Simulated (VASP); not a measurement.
# Sc12H (a cell with a defect) in VASP: further runs

Runs on Sc12H (a cell with a defect). Level: PBE+D3(BJ). Tasks: single point.

Everything below comes from runs of VASP 6.6.1. Logs are shortened: lines on timing, memory, paths and dates and some standing lists are left out, and cuts for length are marked.

## 1. The cell of the first run

The cell holds a defect, 13 atoms: a = 6.620 Å, b = 9.930 Å, c = 5.276 Å, α = 90.00°, β = 90.00°, γ = 120.00°.

## 2. Single point, PBE+D3(BJ)

INCAR

```
SYSTEM = Sc12H
PREC     = Accurate       ! precision mode
ENCUT    = 520            ! plane-wave cutoff, eV
EDIFF    = 1E-6           ! SCF threshold, eV
ISMEAR   = 0              ! smearing method
SIGMA    = 0.15           ! smearing width, eV
LREAL    = .False.        ! projectors in reciprocal space
LASPH    = .True.         ! aspherical terms in the spheres
NELM     = 80             ! most SCF steps
ALGO     = Normal         ! electronic algorithm
ISIF     = 2              ! what is computed and relaxed
LWAVE    = .False.        ! write WAVECAR
LCHARG   = .False.        ! write CHGCAR
GGA      = PE             ! functional
IVDW     = 12             ! dispersion correction
NBANDS   = 78             ! bands
```

KPOINTS

```
Automatic mesh
0
Gamma
  3 2 3
  0 0 0
```

POSCAR

```
Sc12H
1.0
    6.6200000000      0.0000000000      0.0000000000
   -4.9650000000      8.5996320000      0.0000000000
    0.0000000000      0.0000000000      5.2761400000
Sc H
12 1
Direct
    0.0006986026     -0.0008324775      0.0021174571
    0.1650789001      0.2206687449      0.5026955312
    0.0019263430      0.3345388500      0.0025584992
    0.1685991230      0.5544288407      0.5006707555
    0.0010346658      0.6668726057     -0.0149679501
    0.1701239908      0.8922769021      0.5010625192
    0.5002081790      0.0000813988      0.0017507117
    0.6686740507      0.2228183718      0.5023393996
    0.5006867709      0.3338045163      0.0033732994
    0.6643716323      0.5543168591      0.5011294242
    0.5001330163      0.6658895404      0.0024396623
    0.6673252191      0.8891824673      0.5014840395
    0.0013842500      0.6675367039      0.5959335802
```

Potentials or basis: VASP PAW PBE potentials, release 64 (Sc_sv, H).

Launch:

```sh
cat potpaw_PBE.64/Sc_sv/POTCAR potpaw_PBE.64/H/POTCAR > POTCAR
mpirun -np 1 vasp_std > vasp.out
```

OUTCAR:

```text
SYSTEM = Sc12H
   PREC = Accurate
   ENCUT = 520
   EDIFF = 1E-6
   ISMEAR = 0
   LREAL = .False.
   LASPH = .True.
   NELM = 80
   ISIF = 2
   GGA = PE
   IVDW = 12
 IVDW          = 12

 ion  position               nearest neighbor table
   1  0.001  0.999  0.002-   6 3.24   6 3.25   2 3.25  12 3.25   2 3.26  12 3.26   5 3.30   7 3.30
                            11 3.31   9 3.32   7 3.32   3 3.33
   2  0.165  0.221  0.503-   1 3.25   1 3.26   3 3.26   3 3.26   9 3.26   9 3.27   6 3.28  12 3.29
                             8 3.30   4 3.30  10 3.31   8 3.32
   3  0.002  0.335  0.003-   4 3.24   4 3.25   8 3.26   8 3.26   2 3.26   2 3.26  11 3.29   5 3.30
                             9 3.31   9 3.31   7 3.32   1 3.33
   4  0.169  0.554  0.501-  13 2.00   5 3.20   3 3.24  11 3.24   3 3.25  11 3.26  10 3.28   8 3.30
                             2 3.30  12 3.31   5 3.33  10 3.34   6 3.35
   5  0.001  0.667  0.985-  13 2.05  10 3.20   4 3.20   6 3.21   1 3.30   3 3.30   7 3.31  11 3.31
                             9 3.31  11 3.31   4 3.33  10 3.34   6 3.34
   6  0.170  0.892  0.501-  13 2.00   5 3.21   1 3.24   7 3.24   7 3.25   1 3.25   2 3.28   8 3.29
                            12 3.31  12 3.31   5 3.34   4 3.35  10 3.35
   7  0.500  0.000  0.002-   6 3.24   6 3.25  12 3.26   8 3.26  12 3.26   8 3.26   1 3.30   5 3.31
                             9 3.31   1 3.32  11 3.32   3 3.32
   8  0.669  0.223  0.502-   3 3.26   9 3.26   7 3.26   3 3.26   7 3.26   9 3.27   6 3.29   2 3.30
                             4 3.30  10 3.31  12 3.31   2 3.32
   9  0.501  0.334  0.003-  10 3.24   8 3.26  10 3.26   2 3.26   8 3.27   2 3.27  11 3.30   3 3.31
                             5 3.31   7 3.31   3 3.31   1 3.32
  10  0.664  0.554  0.501-  13 2.00   5 3.20   9 3.24  11 3.25  11 3.26   9 3.26   4 3.28   8 3.31
                             2 3.31  12 3.32   4 3.34   5 3.34   6 3.35
  11  0.500  0.666  0.002-   4 3.24  10 3.25  10 3.26  12 3.26   4 3.26  12 3.27   3 3.29   9 3.30
                             5 3.31   1 3.31   5 3.31   7 3.32
  12  0.667  0.889  0.501-   1 3.25   7 3.26  11 3.26   7 3.26   1 3.26  11 3.27   2 3.29   6 3.31
                             8 3.31   4 3.31   6 3.31  10 3.32
  13  0.001  0.668  0.596-   4 2.00  10 2.00   6 2.00   5 2.05

  LATTYP: Found a simple monoclinic cell.
 ALAT       =     6.6200000000
 B/A-ratio  =     0.7970000000
 C/A-ratio  =     1.3228756170
 COS(beta)  =    -0.1889822420

  Lattice vectors:

 A1 = (   6.6200000000,   0.0000000000,   0.0000000000)
 A2 = (   0.0000000000,   0.0000000000,   5.2761400000)
 A3 = (  -1.6550000000,  -8.5996320000,   0.0000000000)

Analysis of symmetry for initial positions (statically):
=====================================================================
 Subroutine PRICEL returns:
 Original cell was already a primitive cell.

 Routine SETGRP: Setting up the symmetry group for a
 simple monoclinic supercell.

 Subroutine GETGRP returns: Found  1 space group operations
 (whereof  1 operations were pure point group operations)
 out of a pool of  4 trial point group operations.

The static configuration has the point symmetry C_1 .

Analysis of symmetry for dynamics (positions and initial velocities):
=====================================================================
 Subroutine PRICEL returns:
 Original cell was already a primitive cell.

 Routine SETGRP: Setting up the symmetry group for a
 simple monoclinic supercell.

 Subroutine GETGRP returns: Found  1 space group operations
 (whereof  1 operations were pure point group operations)
 out of a pool of  4 trial point group operations.

The dynamic configuration has the point symmetry C_1 .

 Subroutine INISYM returns: Found  1 space group operations
 (whereof  1 operations are pure point group operations),
 and found     1 'primitive' translations

----------------------------------------------------------------------------------------

                                     Primitive cell

  volume of cell :     300.3683

  direct lattice vectors                    reciprocal lattice vectors
     6.620000000  0.000000000  0.000000000     0.151057402  0.087213034  0.000000000
    -4.965000000  8.599632000  0.000000000     0.000000000  0.116284046  0.000000000
     0.000000000  0.000000000  5.276140000     0.000000000  0.000000000  0.189532499

  length of vectors
[... 70 lines left out ...]
|                                                                             |
 -----------------------------------------------------------------------------

 Subroutine IBZKPT returns following result:
 ===========================================

 Found     10 irreducible k-points:

 Following reciprocal coordinates:
            Coordinates               Weight
  0.000000  0.000000  0.000000      1.000000
  0.333333  0.000000  0.000000      2.000000
  0.000000  0.500000  0.000000      1.000000
  0.333333  0.500000  0.000000      2.000000
  0.000000  0.000000  0.333333      2.000000
  0.333333  0.000000  0.333333      2.000000
 -0.333333 -0.000000  0.333333      2.000000
  0.000000  0.500000  0.333333      2.000000
  0.333333  0.500000  0.333333      2.000000
 -0.333333  0.500000  0.333333      2.000000
   k-points           NKPTS =     10   k-points in BZ     NKDIM =     10   number of bands    NBANDS=     78
   number of dos      NEDOS =    301   number of ions     NIONS =     13
   total plane-waves  NPLWV = 160000
   dimension x,y,z NGX =    50 NGY =   80 NGZ =   40
   dimension x,y,z NGXF=   100 NGYF=  160 NGZF=   80
   ions per type =              12   1
   NGX,Y,Z   is equivalent  to a cutoff of  12.56, 13.39, 12.60 a.u.
   NGXF,Y,Z  is equivalent  to a cutoff of  25.11, 26.79, 25.21 a.u.
 SYSTEM =  Sc12H
   PREC   = accura    normal or accurate (medium, high low for compatibility)
   ISTART =      0    job   : 0-new  1-cont  2-samecut
   ICHARG =      2    charge: 1-file 2-atom 10-const
   ISPIN  =      1    spin polarized calculation?
   LNONCOLLINEAR =      F non collinear calculations
   LSORBIT =      F    spin-orbit coupling
   LASPH  =      T    aspherical Exc in radial PAW
   ENCUT  =  520.0 eV  38.22 Ry    6.18 a.u.  12.31 18.46  9.81*2*pi/ulx,y,z
   NELM   =     80;   NELMIN=  2; NELMDL= -5     # of ELM steps
   EDIFF  = 0.1E-05   stopping-criterion for ELM
   LREAL  =      F    real-space projection
   EDIFFG = 0.1E-04   stopping-criterion for IOM
   NSW    =      0    number of steps for IOM
   IBRION =     -1    ionic relax: 0-MD 1-quasi-New 2-CG
   NFREE  =      0    steps in history (QN), initial steepest desc. (CG)
   ISIF   =      2    stress and relaxation
   ISYM   =      2    0-nonsym 1-usesym 2-fastsym
   POTIM  = 0.5000    time-step for ionic-motion
   TEBEG  =    0.0;   TEEND  =   0.0 temperature during run
   PSTRESS=    0.0 pullay stress
   NELECT =     133.0000    total number of electrons
   NUPDOWN=      -1.0000    fix difference up-down
   EMIN   =  10.00;   EMAX   =-10.00  energy-range for DOS
   EFERMI =   0.00;   METHOD = LEGACY
   ISMEAR =     0;   SIGMA  =   0.15  broadening in eV -4-tet -1-fermi 0-gaus
   EFERMI_NEDOS =   21; number of points for ismear=-14 and -15
   IALGO  =     38    algorithm
   IMIX   =      4    mixing-type and parameters
     AMIX     =   0.40;   BMIX     =  1.00
     AMIX_MAG =   1.60;   BMIX_MAG =  1.00
  volume/ion in A,a.u.               =      23.11       155.92
  Fermi-wavevector in a.u.,A,eV,Ry     =   1.247788  2.357977 21.183915  1.556974
  Thomas-Fermi vector in A             =   2.381904
   LORBIT       =      0    0 simple, 1 ext, 2 COOP (PROOUT), +10 PAW based schemes
   GGA     = PE    functional components
   LHFCALC =     F    Hartree Fock is set to
   AEXX    =    0.0000 exact exchange contribution
   IVDW    =    12    specifies the selected vdW correction
   LEPSILON=     F    determine dielectric tensor
   LRPA    =     F    only Hartree local field effects (RPA)
 non-spin polarized calculation
 Gauss-broadening in eV      SIGMA  =   0.15
  energy-cutoff  :      520.00
  volume of cell :      300.37
 maximum number of plane-waves:      8103
 NGX is ok and might be reduce to    50

 number of electron     133.0000002 magnetization

 Free energy of the ion-electron system (eV)
  ---------------------------------------------------
  ext. energy  EPLUGINS =         0.00000000
  ---------------------------------------------------
  free energy    TOTEN  =       -79.39349524 eV

  energy without entropy =      -79.08519178  energy(sigma->0) =      -79.23934351

 E-fermi :   3.6283     XC(G=0):  -9.8565

 val. band max:        3.6241431278   @ k =   0.3333   0.5000   0.0000
 cond. band min:       3.6410290594   @ k =   0.0000   0.5000   0.3333
 fundamental gap:      0.0168859316
 Fermi energy:         3.6282640832

 k-point     1 :       0.0000    0.0000    0.0000
  band No.  band energies     occupation
      1     -45.8429      2.00000
      2     -45.8071      2.00000
      3     -45.7843      2.00000
      4     -45.7759      2.00000
      5     -45.7666      2.00000
      6     -45.7630      2.00000
[... 799 lines left out ...]
     77       4.5773      0.00000
     78       4.6439      0.00000

------------------------ aborting loop because EDIFF is reached ----------------------------------------

 Edisp (eV)   -4.71064

 E8    (eV) :    -2.2640

  FORCE on cell =-STRESS in cart. coord.  units (eV):
  Direction    XX          YY          ZZ          XY          YZ          ZX
  --------------------------------------------------------------------------------------
  -------------------------------------------------------------------------------------
  Total      -4.58389    -4.53752    -6.53947     0.00119     0.03867    -0.00005
  in kB     -24.45068   -24.20330   -34.88179     0.00633     0.20626    -0.00025
  external pressure =      -27.85 kB  Pullay stress =        0.00 kB

 VOLUME and BASIS-vectors are now :
 -----------------------------------------------------------------------------
  energy-cutoff  :      520.00
  volume of cell :      300.37
      direct lattice vectors                 reciprocal lattice vectors
     6.620000000  0.000000000  0.000000000     0.151057402  0.087213034  0.000000000
    -4.965000000  8.599632000  0.000000000     0.000000000  0.116284046  0.000000000
     0.000000000  0.000000000  5.276140000     0.000000000  0.000000000  0.189532499

 POSITION                                       TOTAL-FORCE (eV/Angst)
 -----------------------------------------------------------------------------------
     -4.95624      8.59247      0.01117        -0.002255      0.000899     -0.002447
     -0.00280      1.89767      2.65229         0.003119      0.004941      0.000200
     -1.64823      2.87691      0.01350        -0.000725     -0.004110     -0.001765
     -1.63661      4.76788      2.64161         0.010319     -0.004695     -0.000874
     -3.30417      5.73486      5.19717        -0.003595     -0.001964      0.009920
     -3.30393      7.67325      2.64368         0.000156      0.011138     -0.000015
      3.31097      0.00070      0.00924         0.003305      0.003580     -0.000383
      3.32033      1.91616      2.65041        -0.003683     -0.001872     -0.000679
      1.65721      2.87060      0.01780         0.001866      0.000264     -0.001308
      1.64596      4.76692      2.64403        -0.012605     -0.006953      0.000489
      0.00474      5.72641      0.01287         0.003765      0.001272     -0.004314
      0.00290      7.64664      2.64590         0.001023     -0.003574     -0.000894
     -3.30516      5.74057      3.14423        -0.000691      0.001073      0.002071
 -----------------------------------------------------------------------------------
    total drift:                                0.000364      0.000271     -0.000983

  FREE ENERGIE OF THE ION-ELECTRON SYSTEM (eV)
  ---------------------------------------------------
  free  energy   TOTEN  =       -84.1041397025 eV

  energy  without entropy=      -83.7958362433  energy(sigma->0) =      -83.94998797
```

It took 5.3 min on 1 thread of Intel Xeon Platinum 8488C (Sapphire Rapids), shared host; peak memory 0.46 GiB.

What came out:

```
Free energy                : -84.1041 eV
Pressure                   : -2.8 GPa
Largest force              : 0.014 eV/Å
Band gap on the k mesh     : zero (an odd number of electrons rules out a gap without spin polarisation)
Dispersion energy per atom : -0.362 eV
```

Forces on the atoms (eV/Å):
```
Sc  -0.002  0.001 -0.002
Sc   0.003  0.005  0.000
Sc  -0.001 -0.004 -0.002
Sc   0.010 -0.005 -0.001
Sc  -0.004 -0.002  0.010
Sc   0.000  0.011  0.000
Sc   0.003  0.004  0.000
Sc  -0.004 -0.002 -0.001
Sc   0.002  0.000 -0.001
Sc  -0.013 -0.007  0.000
Sc   0.004  0.001 -0.004
Sc   0.001 -0.004 -0.001
H   -0.001  0.001  0.002
```

Levels at points of the mesh, in eV from the Fermi level:
| k point | band 62 | band 63 | band 64 | band 65 | band 66 | band 67 | band 68 | band 69 | band 70 | band 71 |
| --- | --- | --- | --- | --- | --- | --- | --- | --- | --- | --- |
| (0.00, 0.00, 0.00) | -0.55 | -0.54 | -0.52 | -0.47 | -0.41 | -0.28 | -0.28 | 0.02 | 0.11 | 0.35 |
| (0.00, 0.50, 0.00) | -0.60 | -0.55 | -0.54 | -0.47 | -0.28 | -0.28 | -0.28 | -0.05 | 0.04 | 0.85 |

Caveat: the k points lie up to 0.40 Å⁻¹ apart, too coarse for converged energies and pressures of a metal.

## 3. Single point, PBE+D3(BJ)

INCAR

```
SYSTEM = Sc12H
PREC = Accurate ; ENCUT = 520
EDIFF = 1E-6 ; ISMEAR = 0
SIGMA = 0.15 ; LREAL = .FALSE.
LASPH = .TRUE. ; NELM = 60
ALGO = Normal ; ISIF = 2
LWAVE = .FALSE. ; LCHARG = .TRUE.
GGA = PE ; IVDW = 12
LELF = .TRUE. ; LVHAR = .TRUE.
NBANDS = 78
```

KPOINTS

```
Automatic mesh
0
G
  3 2 3
  0 0 0
```

POSCAR

```
Sc12H
1.0
    6.6200000000      0.0000000000      0.0000000000
   -4.9650000000      8.5996320000      0.0000000000
    0.0000000000      0.0000000000      5.2761400000
Sc H
12 1
Direct
    0.0015619984     -0.0009509709      0.0019279246
    0.1643252902      0.2201209308      0.5024100953
    0.0035469101      0.3349682870      0.0019512371
    0.1683389193      0.5533689116      0.4990798197
   -0.0007116477      0.6668048121     -0.0151715080
    0.1727573693      0.8952722628      0.4998220290
    0.5011889468     -0.0003400145      0.0017493850
    0.6699899988      0.2230484979      0.5023107802
    0.5014635810      0.3330565773      0.0024294276
    0.6592033567      0.5523843346      0.4997285895
    0.4987086729      0.6650729938      0.0015101950
    0.6676971658      0.8887476813      0.5021117711
   -0.0009506546      0.6678635783      0.5464250380
```

Potentials or basis: VASP PAW PBE potentials, release 64 (Sc_sv, H).

Launch:

```sh
cat potpaw_PBE.64/Sc_sv/POTCAR potpaw_PBE.64/H/POTCAR > POTCAR
mpirun -np 1 vasp_std > vasp.out
```

It took 5.2 min on 1 thread of Intel Xeon Platinum 8488C (Sapphire Rapids), shared host; peak memory 0.47 GiB.

It converged, with:

```yaml
Free_energy: -84.0465 eV
Pressure: -2.8 GPa
Largest_force: 0.314 eV/Å
Band_gap_on_the_k_mesh: zero (an odd number of electrons rules out a gap without spin polarisation)
Dispersion_energy_per_atom: -0.362 eV
```

Forces in eV/Å, atoms in the order of the input:
```
Sc  -0.012 -0.007 -0.012
Sc   0.005  0.003 -0.007
Sc  -0.017 -0.010 -0.013
Sc   0.016 -0.004 -0.031
Sc   0.022 -0.002 -0.121
Sc   0.001 -0.006 -0.031
Sc  -0.016  0.008 -0.013
Sc  -0.010 -0.004 -0.007
Sc  -0.017  0.013 -0.006
Sc  -0.008 -0.007 -0.041
Sc   0.009  0.009 -0.020
Sc  -0.007 -0.003 -0.012
H    0.032  0.011  0.313
```

Stress tensor (GPa, compression positive):
```
-2.22 -0.01  0.00
-0.01 -2.22  0.02
 0.00  0.02 -4.04
```

Levels at points of the mesh, in eV from the Fermi level:
```
           k point  band 64  band 65  band 66  band 67  band 68  band 69
(0.00, 0.00, 0.00)    -0.51    -0.47    -0.41    -0.28    -0.27     0.01
(0.00, 0.50, 0.00)    -0.53    -0.49    -0.28    -0.28    -0.27    -0.03
```

Caveat: the k points lie up to 0.40 Å⁻¹ apart, too coarse for converged energies and pressures of a metal.

[end of part 1 of 2]
